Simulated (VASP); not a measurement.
Input of a VASP 6.6.1 run:

Contents of INCAR:

```
SYSTEM = GeCl5
PREC = Accurate
ENCUT = 520
EDIFF = 1E-6
ISMEAR = 0
SIGMA = 0.1
LREAL = .False.
LASPH = .True.
NELM = 80
ALGO = Normal
ISIF = 2
LWAVE = .False.
LCHARG = .False.
GGA = PE
NBANDS = 34
```

Contents of KPOINTS:

```
Automatic mesh
0
Gamma
  4 4 4
  0 0 0
```

Contents of POSCAR:

```
GeCl5
1.0
    0.0000000000      4.0501519719      4.0501519719
    4.0501519719      0.0000000000      4.0501519719
    4.0501519719      4.0501519719      0.0000000000
Ge Cl
1 5
Direct
    0.0000000000      0.0000000000      0.0000000000
    0.7500000000      0.7500000000      0.7500000000
    0.3747430377      0.3747430377      0.8757708870
    0.3747430377      0.8757708870      0.3747430377
    0.8757708870      0.3747430377      0.3747430377
    0.3747430377      0.3747430377      0.3747430377
```

Potentials or basis: VASP PAW PBE potentials, release 64 (Ge_d, Cl).

Run with:

```bash
$ cat potpaw_PBE.64/Ge_d/POTCAR potpaw_PBE.64/Cl/POTCAR > POTCAR
$ mpirun -np 1 vasp_std > vasp.out
```

Task: What does it give for the pressure?

Result: 0.0 GPa.

Task: Predict the band gap on the k mesh.

Result: Zero (an odd number of electrons rules out a gap without spin polarisation).

Caveat: an odd number of electrons without spin polarisation forces a metal; a magnetic or distorted state may lie lower.

Cost: the PBE single point behind this (6 atoms in its input) needed 44 s (wall time) on one MPI rank of AMD EPYC 9R45 (Zen 5). The host was shared, so the time is rough.
